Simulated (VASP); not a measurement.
A run of VASP 6.6.1 is set up as follows.

INCAR

```
PREC = Accurate ; ENCUT = 600
EDIFF = 1E-6 ; ISMEAR = 0
SIGMA = 0.01 ; LREAL = False
LASPH = True ; NELM = 120
ALGO = Normal ; ISIF = 2
LWAVE = False ; LCHARG = False
NBANDS = 16 ; GGA_COMPAT = False
```

KPOINTS

```
regular mesh
0
Gamma
  6 6 2
```

File POSCAR:

```
Mg2SO
1.0
    3.6271708443      0.0000000000      0.0000000000
   -1.8135854222      3.1412220951      0.0000000000
    0.0000000000      0.0000000000      5.9229709311
O S Mg
1 1 2
Direct
    0.6666666667      0.3333333333     -0.0001401517
    0.3333333333      0.6666666667      0.4966184829
    0.6666666667      0.3333333333      0.6701691253
    0.3333333333      0.6666666667      0.0833525435
```

Potentials or basis: VASP PAW LDA potentials, release 64 (O, S, Mg).

Run with:

```bash
$ cat potpaw_LDA.64/O/POTCAR potpaw_LDA.64/S/POTCAR potpaw_LDA.64/Mg/POTCAR > POTCAR
$ mpirun -np 1 vasp_std > vasp.out
```

Question: Predict the pressure.

Answer: -3.4 GPa.

Question: What does it give for the largest force?

Answer: 0.059 eV/Å.

Question: Predict the band gap on the k mesh.

Answer: 1.36 eV.

Forces in eV/Å, atoms in the order of the input:
```
O    0.000  0.000 -0.018
S    0.000  0.000 -0.015
Mg   0.000  0.000  0.059
Mg   0.000  0.000 -0.026
```

Caveat: the k points lie up to 0.53 Å⁻¹ apart.

The LDA single point behind this (4 atoms in its input) needed 8.8 s on one MPI rank of Intel Xeon 6975P-C (Granite Rapids). The host was shared with other jobs.
